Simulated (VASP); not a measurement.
# AlN in VASP: single point with PBE+D3(BJ)

Aim: the single point of AlN with PBE+D3(BJ).

Program: VASP 6.6.1. These are calculated values, not measurements. Logs are shortened: lines on timing, memory, paths and dates and some standing lists are left out, and cuts for length are marked.

### Step 1. The cell of the first run

The cell holds a slab with vacuum, 48 atoms: a = 6.219 Å, b = 9.958 Å, c = 22.283 Å, α = 90.00°, β = 90.00°, γ = 90.00°.

### Step 2. Single point, PBE+D3(BJ)

File INCAR:

```
SYSTEM = AlN
PREC = Accurate ; ENCUT = 520
EDIFF = 1E-6 ; ISMEAR = 0
SIGMA = 0.05 ; LREAL = Auto
LASPH = .TRUE. ; NELM = 80
ALGO = Normal ; ISIF = 2
LWAVE = .FALSE. ; LCHARG = .FALSE.
LDIPOL = .TRUE. ; IDIPOL = 3
DIPOL = 0.5 0.5 0.499 ; GGA = PE
IVDW = 12 ; NBANDS = 126
```

File KPOINTS:

```
Automatic mesh
0
G
  3 2 1
  0 0 0
```

File POSCAR:

```
AlN
1.0
    6.2188310381      0.0000000000      0.0000000000
    0.0000000000      9.9575691200      0.0000000000
    0.0000000000      0.0000000000     22.2832766044
Al N
24 24
Direct
    0.5000000000      0.9992212452      0.3590136290
    0.5000000000      0.4992212452      0.3590136290
    0.0000000000      0.9992212452      0.3590136290
    0.0000000000      0.4992212452      0.3590136290
    0.7500000000      0.2492212452      0.3992954493
    0.7500000000      0.7492212452      0.3992954493
    0.2500000000      0.2492212452      0.3992954493
    0.2500000000      0.7492212452      0.3992954493
    0.7500000000      0.9992212452      0.4798590899
    0.7500000000      0.4992212452      0.4798590899
    0.2500000000      0.9992212452      0.4798590899
    0.2500000000      0.4992212452      0.4798590899
    0.0000000000      0.2482737877      0.5179823684
    0.0000000000      0.7482737877      0.5179823684
    0.5000000000      0.2482737877      0.5179823684
    0.5000000000      0.7482737877      0.5179823684
    0.0000000000      1.0021905872      0.6037205199
    0.0000000000      0.5021905872      0.6037205199
    0.5000000000      1.0021905872      0.6037205199
    0.5000000000      0.5021905872      0.6037205199
    0.2500000000      0.2363560530      0.6292760895
    0.2500000000      0.7363560530      0.6292760895
    0.7500000000      0.2363560530      0.6292760895
    0.7500000000      0.7363560530      0.6292760895
    0.5000000000      0.3082787548      0.3590136290
    0.5000000000      0.8082787548      0.3590136290
    0.0000000000      0.3082787548      0.3590136290
    0.0000000000      0.8082787548      0.3590136290
    0.7500000000      0.0582787548      0.3992954493
    0.7500000000      0.5582787548      0.3992954493
    0.2500000000      0.0582787548      0.3992954493
    0.2500000000      0.5582787548      0.3992954493
    0.7500000000      0.3082787548      0.4798590899
    0.7500000000      0.8082787548      0.4798590899
    0.2500000000      0.3082787548      0.4798590899
    0.2500000000      0.8082787548      0.4798590899
    0.0000000000      0.0580986697      0.5189829505
    0.0000000000      0.5580986697      0.5189829505
    0.5000000000      0.0580986697      0.5189829505
    0.5000000000      0.5580986697      0.5189829505
    0.0000000000      0.3113266654      0.6007877836
    0.0000000000      0.8113266654      0.6007877836
    0.5000000000      0.3113266654      0.6007877836
    0.5000000000      0.8113266654      0.6007877836
    0.2500000000      0.0599527480      0.6388904328
    0.2500000000      0.5599527480      0.6388904328
    0.7500000000      0.0599527480      0.6388904328
    0.7500000000      0.5599527480      0.6388904328
```

Potentials or basis: VASP PAW PBE potentials, release 64 (Al, N).

The run is started by

```sh
$ cat potpaw_PBE.64/Al/POTCAR potpaw_PBE.64/N/POTCAR > POTCAR
$ mpirun -np 1 vasp_std > vasp.out
```

OUTCAR:

```text
SYSTEM = AlN
   PREC = Accurate
   ENCUT = 520
   EDIFF = 1E-6
   ISMEAR = 0
   LREAL = Auto
   LASPH = .TRUE.
   NELM = 80
   ISIF = 2
   GGA = PE
   IVDW = 12
 IVDW          = 12

 ion  position               nearest neighbor table
   1  0.500  0.999  0.359-  29 1.89  31 1.89  26 1.90   8 3.07   5 3.07   6 3.07   7 3.07   3 3.11
                             3 3.11   9 3.11  11 3.11
   2  0.500  0.499  0.359-  30 1.89  32 1.89  25 1.90   8 3.07   5 3.07   6 3.07   7 3.07   4 3.11
                             4 3.11  10 3.11  12 3.11
   3  0.000  0.999  0.359-  29 1.89  31 1.89  28 1.90   8 3.07   5 3.07   6 3.07   7 3.07   1 3.11
                             1 3.11   9 3.11  11 3.11
   4  0.000  0.499  0.359-  30 1.89  32 1.89  27 1.90   8 3.07   5 3.07   6 3.07   7 3.07   2 3.11
                             2 3.11  10 3.11  12 3.11
   5  0.750  0.249  0.399-  25 1.89  27 1.89  33 1.89  29 1.90  13 3.07  15 3.07   3 3.07   4 3.07
                             1 3.07   2 3.07   9 3.07  10 3.07   7 3.11   7 3.11
   6  0.750  0.749  0.399-  26 1.89  28 1.89  34 1.89  30 1.90  14 3.07  16 3.07   3 3.07   4 3.07
                             1 3.07   2 3.07   9 3.07  10 3.07   8 3.11   8 3.11
   7  0.250  0.249  0.399-  25 1.89  27 1.89  35 1.89  31 1.90  13 3.07  15 3.07   3 3.07   4 3.07
                             1 3.07   2 3.07  11 3.07  12 3.07   5 3.11   5 3.11
   8  0.250  0.749  0.399-  26 1.89  28 1.89  36 1.89  32 1.90  14 3.07  16 3.07   3 3.07   4 3.07
                             1 3.07   2 3.07  11 3.07  12 3.07   6 3.11   6 3.11
   9  0.750  0.999  0.480-  37 1.88  39 1.88  29 1.89  34 1.90  13 3.05  15 3.05  14 3.06  16 3.06
[... 63 lines left out ...]
 A1 = (   6.2188310381,   0.0000000000,   0.0000000000)
 A2 = (   0.0000000000,   9.9575691200,   0.0000000000)
 A3 = (   0.0000000000,   0.0000000000,  22.2832766044)

Analysis of symmetry for initial positions (statically):
=====================================================================
 Subroutine PRICEL returns following result:

  LATTYP: Found a simple orthorhombic cell.
 ALAT       =     3.1094155191
 B/A-ratio  =     1.6011962793
 C/A-ratio  =     7.1663875310

  Lattice vectors:

 A1 = (   3.1094155191,   0.0000000000,   0.0000000000)
 A2 = (   0.0000000000,   4.9787845600,   0.0000000000)
 A3 = (   0.0000000000,   0.0000000000,  22.2832766044)

   4 primitive cells build up your supercell.

 Routine SETGRP: Setting up the symmetry group for a
 simple orthorhombic supercell.

 Subroutine GETGRP returns: Found  2 space group operations
 (whereof  2 operations were pure point group operations)
 out of a pool of  8 trial point group operations.

The static configuration has the point symmetry C_1h.

Analysis of symmetry for dynamics (positions and initial velocities):
=====================================================================
 Subroutine PRICEL returns following result:

  LATTYP: Found a simple orthorhombic cell.
 ALAT       =     3.1094155191
 B/A-ratio  =     1.6011962793
 C/A-ratio  =     7.1663875310

  Lattice vectors:

 A1 = (   3.1094155191,   0.0000000000,   0.0000000000)
 A2 = (   0.0000000000,   4.9787845600,   0.0000000000)
 A3 = (   0.0000000000,   0.0000000000,  22.2832766044)

   4 primitive cells build up your supercell.

 Routine SETGRP: Setting up the symmetry group for a
 simple orthorhombic supercell.

 Subroutine GETGRP returns: Found  2 space group operations
 (whereof  2 operations were pure point group operations)
 out of a pool of  8 trial point group operations.

The dynamic configuration has the point symmetry C_1h.

 Subroutine INISYM returns: Found  2 space group operations
 (whereof  2 operations are pure point group operations),
 and found     4 'primitive' translations

----------------------------------------------------------------------------------------

                                     Primitive cell

  volume of cell :     344.9699

  direct lattice vectors                    reciprocal lattice vectors
     3.109415519  0.000000000  0.000000000     0.321603849  0.000000000  0.000000000
     0.000000000  4.978784560  0.000000000     0.000000000  0.200852234  0.000000000
     0.000000000  0.000000000 22.283276604     0.000000000  0.000000000  0.044876704

  length of vectors
     3.109415519  4.978784560 22.283276604     0.321603849  0.200852234  0.044876704

[... 31 lines left out ...]
 KPOINTS: Automatic mesh

Automatic generation of k-mesh.
 Grid dimensions read from file:
 generate k-points for:    3    2    1

 Generating k-lattice:

  Cartesian coordinates                     Fractional coordinates (reciprocal lattice)
     0.053600642  0.000000000  0.000000000     0.333333333  0.000000000  0.000000000
     0.000000000  0.050213058  0.000000000     0.000000000  0.500000000  0.000000000
     0.000000000  0.000000000  0.044876704     0.000000000  0.000000000  1.000000000

  Length of vectors
     0.053600642  0.050213058  0.044876704

  Shift w.r.t. Gamma in fractional coordinates (k-lattice)
     0.000000000  0.000000000  0.000000000

 Subroutine IBZKPT returns following result:
 ===========================================

 Found      4 irreducible k-points:

 Following reciprocal coordinates:
            Coordinates               Weight
  0.000000  0.000000  0.000000      1.000000
  0.333333  0.000000  0.000000      2.000000
  0.000000  0.500000  0.000000      1.000000
  0.333333  0.500000  0.000000      2.000000
   k-points           NKPTS =      4   k-points in BZ     NKDIM =      4   number of bands    NBANDS=    126
   number of dos      NEDOS =    301   number of ions     NIONS =     48
   total plane-waves  NPLWV = 645120
   dimension x,y,z NGX =    48 NGY =   80 NGZ =  168
   dimension x,y,z NGXF=    96 NGYF=  160 NGZF=  336
   ions per type =              24  24
   NGX,Y,Z   is equivalent  to a cutoff of  12.83, 13.36, 12.53 a.u.
   NGXF,Y,Z  is equivalent  to a cutoff of  25.66, 26.71, 25.07 a.u.
 SYSTEM =  AlN
   PREC   = accura    normal or accurate (medium, high low for compatibility)
   ISTART =      0    job   : 0-new  1-cont  2-samecut
   ICHARG =      2    charge: 1-file 2-atom 10-const
   ISPIN  =      1    spin polarized calculation?
   LNONCOLLINEAR =      F non collinear calculations
   LSORBIT =      F    spin-orbit coupling
   LASPH  =      T    aspherical Exc in radial PAW
   ENCUT  =  520.0 eV  38.22 Ry    6.18 a.u.  11.56 18.51 41.43*2*pi/ulx,y,z
   NELM   =     80;   NELMIN=  2; NELMDL= -5     # of ELM steps
   EDIFF  = 0.1E-05   stopping-criterion for ELM
   LREAL  =      T    real-space projection
   EDIFFG = 0.1E-04   stopping-criterion for IOM
   NSW    =      0    number of steps for IOM
   IBRION =     -1    ionic relax: 0-MD 1-quasi-New 2-CG
   NFREE  =      0    steps in history (QN), initial steepest desc. (CG)
   ISIF   =      2    stress and relaxation
   ISYM   =      2    0-nonsym 1-usesym 2-fastsym
   POTIM  = 0.5000    time-step for ionic-motion
   TEBEG  =    0.0;   TEEND  =   0.0 temperature during run
   PSTRESS=    0.0 pullay stress
   NELECT =     192.0000    total number of electrons
   NUPDOWN=      -1.0000    fix difference up-down
   EMIN   =  10.00;   EMAX   =-10.00  energy-range for DOS
   EFERMI =   0.00;   METHOD = LEGACY
   ISMEAR =     0;   SIGMA  =   0.05  broadening in eV -4-tet -1-fermi 0-gaus
   EFERMI_NEDOS =   21; number of points for ismear=-14 and -15
   IALGO  =     38    algorithm
   IMIX   =      4    mixing-type and parameters
     AMIX     =   0.40;   BMIX     =  1.00
     AMIX_MAG =   1.60;   BMIX_MAG =  1.00
  volume/ion in A,a.u.               =      28.75       194.00
  Fermi-wavevector in a.u.,A,eV,Ry     =   0.848324  1.603099  9.791472  0.719653
  Thomas-Fermi vector in A             =   1.963969
   LORBIT       =      0    0 simple, 1 ext, 2 COOP (PROOUT), +10 PAW based schemes
   GGA     = PE    functional components
   LHFCALC =     F    Hartree Fock is set to
   AEXX    =    0.0000 exact exchange contribution
   IVDW    =    12    specifies the selected vdW correction
   LEPSILON=     F    determine dielectric tensor
   LRPA    =     F    only Hartree local field effects (RPA)
 non-spin polarized calculation
 Gauss-broadening in eV      SIGMA  =   0.05
  energy-cutoff  :      520.00
  volume of cell :     1379.88
 maximum number of plane-waves:     37201
 NGX is ok and might be reduce to    48

 dipolmoment           0.000000      0.000000     -0.000001 electrons x Angstroem

 number of electron     191.9999989 magnetization

 dipolmoment           0.000000      0.000000      0.131061 electrons x Angstroem

 Free energy of the ion-electron system (eV)
  ---------------------------------------------------
  ext. energy  EPLUGINS =         0.00000000
  ---------------------------------------------------
  free energy    TOTEN  =      -338.57172156 eV

  energy without entropy =     -338.57172156  energy(sigma->0) =     -338.57172156

 E-fermi :  -0.6064     XC(G=0):  -4.6849

 val. band max:       -0.8255602147   @ k =   0.0000   0.0000   0.0000
 cond. band min:       0.6625825088   @ k =   0.0000   0.0000   0.0000
 fundamental gap:      1.4881427235
 Fermi energy:        -0.6063852580

 k-point     1 :       0.0000    0.0000    0.0000
  band No.  band energies     occupation
      1     -16.4599      2.00000
      2     -15.8060      2.00000
      3     -15.8007      2.00000
      4     -15.6600      2.00000
      5     -15.0292      2.00000
      6     -14.9872      2.00000
[... 433 lines left out ...]
    107       4.3651      0.00000
    108       4.3651      0.00000
 [bands above 108 left out]

------------------------ aborting loop because EDIFF is reached ----------------------------------------

 vacuum level on the upper side and lower side of the slab       (xc-potential included)         0.061        -0.313

 Edisp (eV)   -9.65735

 E8    (eV) :    -3.9065

  FORCE on cell =-STRESS in cart. coord.  units (eV):
  Direction    XX          YY          ZZ          XY          YZ          ZX
  --------------------------------------------------------------------------------------
  -------------------------------------------------------------------------------------
  Total      12.41005   -11.68394    -3.20589     0.00000     1.30132     0.00000
  in kB      14.40930   -13.56622    -3.72236     0.00000     1.51096     0.00000
  external pressure =       -0.96 kB  Pullay stress =        0.00 kB

 VOLUME and BASIS-vectors are now :
 -----------------------------------------------------------------------------
  energy-cutoff  :      520.00
  volume of cell :     1379.88
      direct lattice vectors                 reciprocal lattice vectors
     6.218831038  0.000000000  0.000000000     0.160801925  0.000000000  0.000000000
     0.000000000  9.957569120  0.000000000     0.000000000  0.100426117  0.000000000
     0.000000000  0.000000000 22.283276604     0.000000000  0.000000000  0.044876704

 POSITION                                       TOTAL-FORCE (eV/Angst)
 -----------------------------------------------------------------------------------
      3.10942      9.94981      8.00000        -0.000000     -1.801799      1.889394
      3.10942      4.97103      8.00000        -0.000000     -1.801799      1.889394
      0.00000      9.94981      8.00000        -0.000000     -1.801799      1.889394
      0.00000      4.97103      8.00000         0.000000     -1.801799      1.889394
      4.66412      2.48164      8.89761        -0.000000      1.005054     -1.723422
      4.66412      7.46042      8.89761         0.000000      1.005054     -1.723422
[... 40 lines left out ...]
      4.66412      0.59698     14.23657         0.000000     -0.013128     -0.009753
      4.66412      5.57577     14.23657        -0.000000     -0.013128     -0.009753
 -----------------------------------------------------------------------------------
    total drift:                                0.000000      0.000880     -0.025306

  FREE ENERGIE OF THE ION-ELECTRON SYSTEM (eV)
  ---------------------------------------------------
  free  energy   TOTEN  =      -348.2290680574 eV

  energy  without entropy=     -348.2290680574  energy(sigma->0) =     -348.22906806

 vacuum level on the upper side and lower side of the slab         4.408         4.024
```

Wall time 38 min (1 thread of Intel Xeon Platinum 8488C (Sapphire Rapids), shared host); peak memory 1.3 GiB.

Results:

```
Free energy                : -348.2291 eV
Largest force              : 2.611 eV/Å
Band gap on the k mesh     : 1.49 eV
Dispersion energy per atom : -0.201 eV
```

Forces on the atoms (eV/Å):
```
Al   0.000 -1.802  1.889
Al   0.000 -1.802  1.889
Al   0.000 -1.802  1.889
Al   0.000 -1.802  1.889
Al   0.000  1.005 -1.723
Al   0.000  1.005 -1.723
Al   0.000  1.005 -1.723
Al   0.000  1.005 -1.723
Al   0.000 -0.323  0.358
Al   0.000 -0.323  0.358
Al   0.000 -0.323  0.358
Al   0.000 -0.323  0.358
Al   0.000  0.002  0.007
Al   0.000  0.002  0.007
Al   0.000  0.002  0.007
Al   0.000  0.002  0.007
Al   0.000 -0.012 -0.003
Al   0.000 -0.012 -0.003
Al   0.000 -0.012 -0.003
Al   0.000 -0.012 -0.003
Al   0.000  0.015 -0.014
Al   0.000  0.015 -0.014
Al   0.000  0.015 -0.014
Al   0.000  0.015 -0.014
N    0.000  0.789  0.360
N    0.000  0.789  0.360
N    0.000  0.789  0.360
N    0.000  0.789  0.360
N    0.000  0.333 -1.308
N    0.000  0.333 -1.308
N    0.000  0.333 -1.308
N    0.000  0.333 -1.308
N    0.000 -0.004  0.445
N    0.000 -0.004  0.445
N    0.000 -0.004  0.445
N    0.000 -0.004  0.445
N    0.000  0.000  0.001
N    0.000  0.000  0.001
N    0.000  0.000  0.001
N    0.000  0.000  0.001
N    0.000  0.010 -0.003
N    0.000  0.010 -0.003
N    0.000  0.010 -0.003
N    0.000  0.010 -0.003
N    0.000 -0.013 -0.010
N    0.000 -0.013 -0.010
N    0.000 -0.013 -0.010
N    0.000 -0.013 -0.010
```

Levels at points of the mesh, in eV from the valence-band top:
| k point | band 93 | band 94 | band 95 | band 96 | band 97 | band 98 | band 99 | band 100 |
| --- | --- | --- | --- | --- | --- | --- | --- | --- |
| (0.00, 0.00, 0.00) | -0.24 | -0.18 | -0.05 | 0.00 | 1.49 | 1.76 | 2.66 | 2.92 |
| (0.00, 0.50, 0.00) | -0.14 | -0.14 | -0.12 | -0.12 | 1.79 | 1.79 | 2.76 | 2.76 |
